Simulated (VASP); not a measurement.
# BP (I-4m2) in VASP: G0W0 quasiparticle levels with PBE

Aim: the G0W0 quasiparticle levels of BP with PBE.

Program: VASP 6.6.1. These are calculated values, not measurements. Logs are shortened: lines on timing, memory, paths and dates and some standing lists are left out, and cuts for length are marked.

### Step 1. The cell of the first run

Symmetry: I-4m2, No. 119, tetragonal system. The conventional cell has a = 3.208 Å, b = 3.208 Å, c = 4.446 Å, α = 90.00°, β = 90.00°, γ = 90.00°. Within 2.6 Å of B (site symmetry -4m2) lie 4 P at 1.95 Å. P (site symmetry -4m2) has 4 B at 1.95 Å within 2.6 Å.

### Step 2. G0W0 quasiparticle levels, PBE

Input file POSCAR:

```
BP
1.0
    0.0000000000      2.2683156780      2.2229493645
    2.2683156780      0.0000000000      2.2229493645
    2.2683156780      2.2683156780      0.0000000000
B P
1 1
Direct
    0.0000000000      0.0000000000      0.0000000000
    0.2500000000      0.2500000000      0.2500000000
```

Input file INCAR.step1:

```
PREC = Accurate
ENCUT = 500
EDIFF = 1E-8
ISMEAR = 0
SIGMA = 0.01
LREAL = False
LASPH = True
NELM = 60
ALGO = Normal
LWAVE = True
LCHARG = False
GGA = PE
```

Input file INCAR.step2:

```
PREC = Accurate
ENCUT = 500
EDIFF = 1E-8
ISMEAR = 0
SIGMA = 0.01
LREAL = False
LASPH = True
NELM = 1
ALGO = Exact
LWAVE = True
LCHARG = False
GGA = PE
NBANDS = 99
LOPTICS = True
ISTART = 1
```

Input file INCAR.step3:

```
PREC = Accurate
ENCUT = 500
EDIFF = 1E-8
ISMEAR = 0
SIGMA = 0.01
LREAL = False
LASPH = True
ALGO = EVGW0
LWAVE = False
LCHARG = False
GGA = PE
NELMGW = 1
NBANDS = 99
ENCUTGW = 150.0
NOMEGA = 96
PRECFOCK = Fast
ISTART = 1
NBANDSGW = 12
OMEGAMAX = 30
```

Input file KPOINTS:

```
regular mesh
0
Gamma
  6 6 6
```

Potentials or basis: VASP PAW PBE potentials, release 64 (B_GW, P_GW).

Launch:

```bash
cat potpaw_PBE.64/B_GW/POTCAR potpaw_PBE.64/P_GW/POTCAR > POTCAR
cp INCAR.step1 INCAR
mpirun -np 1 vasp_std > vasp.out
cp INCAR.step2 INCAR
mpirun -np 1 vasp_std > vasp.out
cp INCAR.step3 INCAR
mpirun -np 1 vasp_std > vasp.out
```

OUTCAR:

```text
PREC = Accurate
   ENCUT = 500
   EDIFF = 1E-8
   ISMEAR = 0
   LREAL = False
   LASPH = True
   GGA = PE
   NELMGW = 1
   ENCUTGW = 150.0
   PRECFOCK = Fast
   ISTART = 1

 ion  position               nearest neighbor table
   1  0.000  0.000  0.000-   2 1.95   2 1.95   2 1.95   2 1.95
   2  0.250  0.250  0.250-   1 1.95   1 1.95   1 1.95   1 1.95

  LATTYP: Found a body centered tetragonal cell.
 ALAT       =     3.2078827956
 C/A-ratio  =     1.3859292912

  Lattice vectors:

 A1 = (   0.0000000000,  -2.2683156780,  -2.2229493645)
 A2 = (   0.0000000000,   2.2683156780,  -2.2229493645)
 A3 = (   2.2683156780,   0.0000000000,   2.2229493645)

Analysis of symmetry for initial positions (statically):
=====================================================================
 Subroutine PRICEL returns:
 Original cell was already a primitive cell.

 Routine SETGRP: Setting up the symmetry group for a
 body centered tetragonal supercell.

 Subroutine GETGRP returns: Found  8 space group operations
 (whereof  8 operations were pure point group operations)
 out of a pool of 16 trial point group operations.

The static configuration has the point symmetry D_2d.

Analysis of symmetry for dynamics (positions and initial velocities):
=====================================================================
 Subroutine PRICEL returns:
 Original cell was already a primitive cell.

 Routine SETGRP: Setting up the symmetry group for a
 body centered tetragonal supercell.

 Subroutine GETGRP returns: Found  8 space group operations
 (whereof  8 operations were pure point group operations)
 out of a pool of 16 trial point group operations.

The dynamic configuration has the point symmetry D_2d.

 Subroutine INISYM returns: Found  8 space group operations
 (whereof  8 operations are pure point group operations),
 and found     1 'primitive' translations

----------------------------------------------------------------------------------------

                                     Primitive cell

  volume of cell :      22.8753

  direct lattice vectors                    reciprocal lattice vectors
     0.000000000  2.268315678  2.222949364    -0.220427873  0.220427873  0.224926401
     2.268315678  0.000000000  2.222949364     0.220427873 -0.220427873  0.224926401
     2.268315678  2.268315678  0.000000000     0.220427873  0.220427873 -0.224926401

  length of vectors
     3.175965978  3.175965978  3.207882796     0.384407050  0.384407050  0.384407050

  position of ions in fractional coordinates (direct lattice)
     0.000000000  0.000000000  0.000000000
     0.250000000  0.250000000  0.250000000

  ion indices of the primitive-cell ions
   primitive index   ion index
                 1           1
                 2           2

----------------------------------------------------------------------------------------

 KPOINTS: regular mesh

Automatic generation of k-mesh.
 Grid dimensions read from file:
 generate k-points for:    6    6    6

 Generating k-lattice:

  Cartesian coordinates                     Fractional coordinates (reciprocal lattice)
    -0.036737979  0.036737979  0.037487733     0.166666667 -0.000000000  0.000000000
     0.036737979 -0.036737979  0.037487733    -0.000000000  0.166666667  0.000000000
     0.036737979  0.036737979 -0.037487733     0.000000000  0.000000000  0.166666667

  Length of vectors
     0.064067842  0.064067842  0.064067842

  Shift w.r.t. Gamma in fractional coordinates (k-lattice)
     0.000000000  0.000000000  0.000000000

 Subroutine IBZKPT returns following result:
 ===========================================

 Found     30 irreducible k-points:

 Following reciprocal coordinates:
            Coordinates               Weight
  0.000000  0.000000  0.000000      1.000000
  0.166667 -0.000000  0.000000      8.000000
  0.333333 -0.000000  0.000000      8.000000
  0.500000  0.000000  0.000000      4.000000
  0.166667  0.166667  0.000000      2.000000
  0.333333  0.166667  0.000000      8.000000
[... 16 lines left out ...]
  0.333333  0.000000  0.333333      4.000000
  0.500000  0.000000  0.333333     16.000000
 [... further k-points ...]
   k-points           NKPTS =     30   k-points in BZ     NKDIM =    216   number of bands    NBANDS=     99
   number of dos      NEDOS =    301   number of ions     NIONS =      2
   total plane-waves  NPLWV =  13824
   dimension x,y,z NGX =    24 NGY =   24 NGZ =   24
   dimension x,y,z NGXF=    48 NGYF=   48 NGZF=   48
   ions per type =               1   1
   NGX,Y,Z   is equivalent  to a cutoff of  12.56, 12.56, 12.44 a.u.
   NGXF,Y,Z  is equivalent  to a cutoff of  25.13, 25.13, 24.88 a.u.
 SYSTEM =  unknown system
   PREC   = accura    normal or accurate (medium, high low for compatibility)
   ISTART =      1    job   : 0-new  1-cont  2-samecut
   ICHARG =      0    charge: 1-file 2-atom 10-const
   ISPIN  =      1    spin polarized calculation?
   LNONCOLLINEAR =      F non collinear calculations
   LSORBIT =      F    spin-orbit coupling
   LASPH  =      T    aspherical Exc in radial PAW
   ENCUT  =  500.0 eV  36.75 Ry    6.06 a.u.   5.79  5.79  5.85*2*pi/ulx,y,z
   NELM   =     60;   NELMIN=  2; NELMDL=  0     # of ELM steps
   EDIFF  = 0.1E-07   stopping-criterion for ELM
   LREAL  =      F    real-space projection
   EDIFFG = 0.1E-06   stopping-criterion for IOM
   NSW    =      0    number of steps for IOM
   IBRION =     -1    ionic relax: 0-MD 1-quasi-New 2-CG
   NFREE  =      0    steps in history (QN), initial steepest desc. (CG)
   ISIF   =      0    stress and relaxation
   ISYM   =      3    0-nonsym 1-usesym 2-fastsym
   POTIM  = 0.5000    time-step for ionic-motion
   TEBEG  =    0.0;   TEEND  =   0.0 temperature during run
   PSTRESS=    0.0 pullay stress
   NELECT =       8.0000    total number of electrons
   NUPDOWN=      -1.0000    fix difference up-down
   EMIN   =  10.00;   EMAX   =-10.00  energy-range for DOS
   EFERMI =   0.00;   METHOD = LEGACY
   ISMEAR =     0;   SIGMA  =   0.01  broadening in eV -4-tet -1-fermi 0-gaus
   EFERMI_NEDOS =   21; number of points for ismear=-14 and -15
   IALGO  =     38    algorithm
   IMIX   =      4    mixing-type and parameters
     AMIX     =   0.40;   BMIX     =  1.00
     AMIX_MAG =   1.60;   BMIX_MAG =  1.00
  volume/ion in A,a.u.               =      11.44        77.19
  Fermi-wavevector in a.u.,A,eV,Ry     =   1.153407  2.179623 18.100484  1.330348
  Thomas-Fermi vector in A             =   2.290051
   LORBIT       =      0    0 simple, 1 ext, 2 COOP (PROOUT), +10 PAW based schemes
   GGA     = PE    functional components
   LHFCALC =     T    Hartree Fock is set to
   PRECFOCK=fast      Normal, Fast or Accurate (Low or Medium for compatibility)
   ENCUT4O =  -1.0   cutoff for four orbital integrals eV
   NKREDX  =     1    reduce k-point grid by
   NKREDY  =     1    reduce k-point grid by
   NKREDZ  =     1    reduce k-point grid by
   AEXX    =    1.0000 exact exchange contribution
   HFSCREEN=    0.0000 screening length (either q_TF or 0.3 A-1)
   HFSCREENC=   0.0000 screening length for correlation (either q_TF or 0.3 A-1)
   ENCUTFOCK=  -1.0 apply spherical cutoff to Coloumb kernel
   IVDW    =     0    specifies the selected vdW correction
   LEPSILON=     F    determine dielectric tensor
   LRPA    =     F    only Hartree local field effects (RPA)
   LRPAFORCE           =     F    calculate RPA forces
   ENCUTGW             = 150.0    cutoff for response function in eV
   ENCUTGWSOFT         = 120.0    soft cutoff for Coulomb kernel in GW response function in eV
   ENCUTLF             =  -1.0    cutoff for local field effects
   NELMGW              =     1    number of iterations in solving QP/BSE equation
   NELMHF              =     1    number of iterations in the inner HF iteration
   NKREDLFX            =     1    NKREDLFY  =   1   NKREDLFZ  =   1
 non-spin polarized calculation
 Gauss-broadening in eV      SIGMA  =   0.01
  energy-cutoff  :      500.00
  volume of cell :       22.88
 maximum number of plane-waves:       592
  NGX = 14; NGY = 14; NGZ = 14
   NGX = 11   NGY = 11   NGZ = 11
 maximum number of plane-waves:       105
 NGX is ok and might be reduce to    14

 QP shifts <psi_nk| G(iteration)W_0 |psi_nk>: iteration 1
 for sc-GW calculations column KS-energies equals QP-energies in previous step
 and V_xc(KS)=  KS-energies - (<T + V_ion + V_H > + <T+V_H+V_ion>^1  + <V_x>^1)

 k-point   1 :       0.0000    0.0000    0.0000
  band No.  KS-energies  QP-energies   sigma(KS)   V_xc(KS)     V^pw_x(r,r')   Z            occupation Imag(sigma)

      1      -8.2694      -9.0378     -13.2116     -12.1082     -20.5829       0.6965       2.0000       1.3980
      2       7.3177       6.8130     -14.0208     -13.3802     -15.0318       0.7879       2.0000       0.0366
      3       7.3177       6.8130     -14.0208     -13.3802     -15.0318       0.7879       2.0000       0.0366
      4       7.5132       7.0135     -13.9745     -13.3400     -14.9360       0.7876       2.0000       0.0354
      5      10.7442      11.1332     -11.6540     -12.1497      -7.2085       0.7849       0.0000      -0.0817
      6      10.8584      11.2449     -11.6422     -12.1345      -7.1753       0.7850       0.0000      -0.0816
      7      10.8584      11.2449     -11.6422     -12.1345      -7.1753       0.7850       0.0000      -0.0816
      8      15.0762      15.4548     -12.2821     -12.7862      -6.1691       0.7511       0.0000      -0.1776
      9      19.0510      19.0021      -9.6243      -9.5619      -3.4157       0.7828       0.0000      -0.3531
     10      19.1967      19.6858     -11.1821     -11.8127      -5.0638       0.7756       0.0000      -0.2911
     11      19.7134      20.2057     -11.1981     -11.8327      -4.9646       0.7758       0.0000      -0.3271
     12      22.9365      23.0300      -9.8743      -9.9940      -2.8683       0.7813       0.0000      -0.7584

 k-point   2 :       0.1667   -0.0000    0.0000
  band No.  KS-energies  QP-energies   sigma(KS)   V_xc(KS)     V^pw_x(r,r')   Z            occupation Imag(sigma)

      1      -7.7626      -8.5351     -13.2431     -12.1490     -20.4298       0.7060       2.0000       1.3260
      2       4.5115       3.8767     -13.5737     -12.7488     -15.5048       0.7695       2.0000       0.0669
      3       6.6237       6.0937     -13.8642     -13.1889     -15.0592       0.7849       2.0000       0.0410
      4       6.7924       6.2693     -13.8375     -13.1713     -14.9857       0.7852       2.0000       0.0399
      5      11.4296      11.7887     -11.7824     -12.2414      -7.1169       0.7821       0.0000      -0.0892
      6      11.7510      12.1651     -11.7457     -12.2767      -6.9997       0.7798       0.0000      -0.0921
      7      11.7681      12.1751     -11.7825     -12.3046      -7.0344       0.7795       0.0000      -0.0927
      8      16.3086      16.6873     -12.1083     -12.6163      -5.6998       0.7455       0.0000      -0.2345
      9      18.1339      18.5091     -10.7614     -11.2431      -4.7989       0.7788       0.0000      -0.2708
     10      18.4395      18.8103     -10.7316     -11.2078      -4.6991       0.7786       0.0000      -0.2925
     11      20.3171      20.3611      -9.8771      -9.9337      -3.4013       0.7768       0.0000      -0.4315
     12      22.7382      22.7943      -9.9682     -10.0406      -3.0747       0.7754       0.0000      -0.6360
[... 324 lines left out ...]
      1      -5.6648      -6.3936     -13.3514     -12.3385     -19.7795       0.7195       2.0000       0.9994
      2       1.6682       0.9304     -13.9400     -12.9382     -17.3299       0.7365       2.0000       0.1629
      3       3.8656       3.1941     -13.5206     -12.6421     -15.7572       0.7644       2.0000       0.0753
      4       3.9199       3.2505     -13.5041     -12.6286     -15.7272       0.7646       2.0000       0.0751
      5       8.8323       9.0265     -10.9339     -11.1773      -6.8154       0.7980       0.0000      -0.0712
      6      10.7155      10.9190     -10.3282     -10.5831      -5.6833       0.7986       0.0000      -0.0862
      7      16.8620      17.3833     -12.0872     -12.7840      -5.5646       0.7481       0.0000      -0.2814
      8      17.3642      17.8894     -12.1479     -12.8508      -5.5109       0.7472       0.0000      -0.3063
      9      21.1575      21.6123     -12.0708     -12.6803      -4.6858       0.7463       0.0000      -0.5592
     10      22.3004      22.7979     -11.3729     -12.0232      -4.3744       0.7651       0.0000      -0.5814
     11      24.8005      25.0831     -11.0263     -11.4026      -3.5598       0.7508       0.0000      -0.7498
     12      27.0806      27.4917     -11.6261     -12.1739      -3.6207       0.7503       0.0000      -1.1345

 k-point  24 :       0.5000    0.0000    0.3333
  band No.  KS-energies  QP-energies   sigma(KS)   V_xc(KS)     V^pw_x(r,r')   Z            occupation Imag(sigma)

      1      -4.1179      -4.8106     -13.5413     -12.5789     -19.3573       0.7196       2.0000       0.7554
      2      -0.2919      -1.0499     -13.7462     -12.6971     -18.0316       0.7225       2.0000       0.2957
      3       2.1208       1.4099     -12.9836     -12.0370     -15.7537       0.7510       2.0000       0.1180
      4       3.6996       3.0172     -13.5292     -12.6347     -15.8500       0.7629       2.0000       0.0787
      5       9.3641       9.5556     -10.7169     -10.9568      -6.4092       0.7985       0.0000      -0.0760
      6      11.6600      11.9273     -10.9279     -11.2671      -6.0909       0.7880       0.0000      -0.0958
      7      17.3257      17.8204     -11.8701     -12.5311      -5.2130       0.7483       0.0000      -0.3123
      8      17.9059      18.3973     -12.0246     -12.6833      -5.2090       0.7461       0.0000      -0.3442
      9      21.2122      21.6844     -11.7357     -12.3676      -4.3421       0.7474       0.0000      -0.5662
     10      22.5432      23.0023     -11.4690     -12.0746      -4.2239       0.7582       0.0000      -0.6403
     11      25.2372      25.6646     -12.0136     -12.5895      -4.0966       0.7422       0.0000      -0.8789
     12      26.6043      27.0716     -11.8667     -12.4872      -4.1399       0.7530       0.0000      -1.0085

 [... further k-points ...]
```

It took 13 min on 1 thread of Intel Xeon 8259CL, shared host; peak memory 0.5 GiB.

What came out:

```yaml
Quasiparticle_gap: 1.66 eV
Least_direct_quasiparticle_gap: 4.12 eV
Band_gap_of_the_starting_levels_on_the_mesh: 1.01 eV
Least_direct_gap_of_the_starting_levels_on_the_mesh: 3.23 eV
```

Caveat: the k points lie up to 0.40 Å⁻¹ apart; bands, screening cutoff and mesh are small and nothing is extrapolated, so the quasiparticle values aren't converged.
